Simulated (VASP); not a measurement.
A run of VASP 6.6.1 is set up as follows.

Contents of INCAR:

```
SYSTEM = SrTiO3
  PREC = Accurate
  ENCUT = 600
  EDIFF = 1E-6
  ISMEAR = 0
  SIGMA = 0.02
  LREAL = .False.
  LASPH = .True.
  NELM = 120
  ALGO = Normal
  ISIF = 2
  LWAVE = .False.
  LCHARG = .False.
  GGA = PS
  NBANDS = 28
  GGA_COMPAT = .False.
```

Contents of KPOINTS:

```
regular mesh
0
Gamma
  8 8 8
  0 0 0
```

POSCAR

```
SrTiO3
1.0
    3.8664308105      0.0000000000      0.0000000000
    0.0000000000      3.8664308105      0.0000000000
    0.0000000000      0.0000000000      3.9066087359
Sr O Ti
1 3 1
Direct
    0.0000000000      0.0000000000      0.0000000000
    0.5000000000      0.5000000000      0.0000000000
    0.0000000000      0.5000000000      0.5000000000
    0.5000000000      0.0000000000      0.5000000000
    0.5000000000      0.5000000000      0.5000000000
```

Potentials or basis: VASP PAW PBE potentials, release 64 (Sr_sv, O, Ti_sv).

Command:

```console
$ cat potpaw_PBE.64/Sr_sv/POTCAR potpaw_PBE.64/O/POTCAR potpaw_PBE.64/Ti_sv/POTCAR > POTCAR
$ mpirun -np 1 vasp_std > vasp.out
```

(1) Predict the band gap on the k mesh.

(2) Predict the pressure.

Answers

(1) 1.81 eV (least direct gap 2.17 eV).

(2) 2.2 GPa.

Caveat: the PAW data sets were made with another functional, which shifts forces and pressure a little.

Cost: the PBEsol single point behind this (5 atoms in its input) took 77 s (wall time) on one MPI rank of Intel Xeon (Emerald Rapids). The host was shared with other jobs.
